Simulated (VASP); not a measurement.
Wanted: the native input for a VASP 6.6.1 run.

```yaml
Task: single point
Functional: PBE
Dispersion: D4
Potentials_or_basis: VASP PAW PBE potentials, release 64 (Mg, O)
Cutoff: 600 eV
k_mesh: 8 × 8 × 8
Occupations: gaussian, width 0.1 eV
Spin: no spin polarisation
Dipole_correction: no
Further_INCAR_settings: ALGO = Normal; EDIFF = 1e-06; NBANDS = 20
```

The structure of Mg7O lies in POSCAR:

```
Mg7O
1.0
   -3.6012240250      3.6012240250      3.6012240250
    3.6012240250     -3.6012240250      3.6012240250
    3.6012240250      3.6012240250     -3.6012240250
Mg O
7 1
Direct
    0.0000000000      0.5000000000      0.5000000000
    0.5000000000      0.0000000000      0.5000000000
    0.5000000000      0.5000000000      0.0000000000
    0.3227329613      0.3227329613      0.3227329613
    0.0000000000      0.0000000000      0.6772670387
    0.0000000000      0.6772670387      0.0000000000
    0.6772670387      0.0000000000      0.0000000000
    0.0000000000      0.0000000000      0.0000000000
```

These files were run (other wordings do the same):

INCAR

```
ALGO = Normal ; EDIFF = 1E-6
ENCUT = 600 ; GGA = PE
GGA_COMPAT = False ; ISIF = 2
ISMEAR = 0 ; IVDW = 13
LASPH = True ; LCHARG = False
LREAL = False ; LWAVE = False
NBANDS = 20 ; NELM = 120
PREC = Accurate ; SIGMA = 0.1
```

KPOINTS

```
k-points
0
Gamma
  8 8 8
```

Potentials or basis: VASP PAW PBE potentials, release 64 (Mg, O).

The run is started by

```sh
$ cat potpaw_PBE.64/Mg/POTCAR potpaw_PBE.64/O/POTCAR > POTCAR
$ mpirun -np 1 vasp_std > vasp.out
```

Results of the run:

```
Pressure                   : -1.1 GPa
Band gap on the k mesh     : zero (bands 10 and 11 overlap by 1.05 eV)
Dispersion energy per atom : -0.142 eV
```

Run time: 3.5 min on 1 thread of Intel Xeon 8481C, on a shared host, peak memory 0.41 GiB.
